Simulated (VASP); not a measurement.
The system is Cd.

```xyz
2
Lattice="2.9800 0.0000 0.0000 -1.4900 2.5808 0.0000 0.0000 0.0000 5.6203" Properties=species:S:1:pos:R:3 pbc="T T T"
Cd    0.0000    1.7205    4.2152
Cd    1.4900    0.8603    1.4051
```

- Program: VASP 6.6.1
- Task: relaxation of cell and atoms
- Functional: PBE
- Potentials or basis: VASP PAW PBE potentials, release 64 (Cd)
- Cutoff: 500 eV
- k mesh: 8 × 8 × 4
- Occupations: gaussian, width 0.05 eV
- Spin: no spin polarisation

At the start: pressure 3.3 GPa; volume 21.61 Å³/atom.

Problem. How do energy, volume and symmetry change on relaxing?

Solution. Over 14 steps the energy falls by 21.3 meV/atom and the volume is 22.73 Å³/atom (+5.2 %); space group P6_3/mmc (No. 194, to 0.1 Å) before and after.

The path:
```tsv
step	energy change (eV)	largest force (eV/Å)	pressure (GPa)	volume (Å³)
1	0.0000	0.0000	3.34	43.22
2	-0.0345	0.0000	-0.40	46.09
3	-0.0346	0.0000	-0.23	45.92
4	-0.0346	0.0000	-0.17	45.87
5	-0.0354	0.0000	-0.07	45.73
6	-0.0393	0.0000	0.22	45.33
7	-0.0402	0.0000	0.90	44.52
8	-0.0414	0.0000	0.58	44.88
9	-0.0416	0.0000	0.57	44.87
10	-0.0417	0.0000	0.54	44.85
11	-0.0418	0.0000	0.53	44.86
12	-0.0420	0.0000	0.48	44.92
13	-0.0424	0.0000	0.28	45.10
14	-0.0425	0.0000	-0.10	45.46
```

Final structure:
```
CELL_PARAMETERS angstrom
3.09193 0.00000 0.00000
-1.54597 2.67769 0.00000
0.00000 0.00000 5.49048
ATOMIC_POSITIONS crystal
Cd 0.33333 0.66667 0.75000
Cd 0.66667 0.33333 0.25000
```

The PBE cell relaxation behind this (2 atoms in its input) took 2 min (wall time) on one MPI rank of Intel Xeon 8481C. The command was `mpirun -np 1 vasp_std > vasp.out`. The host was shared, so the time is rough.
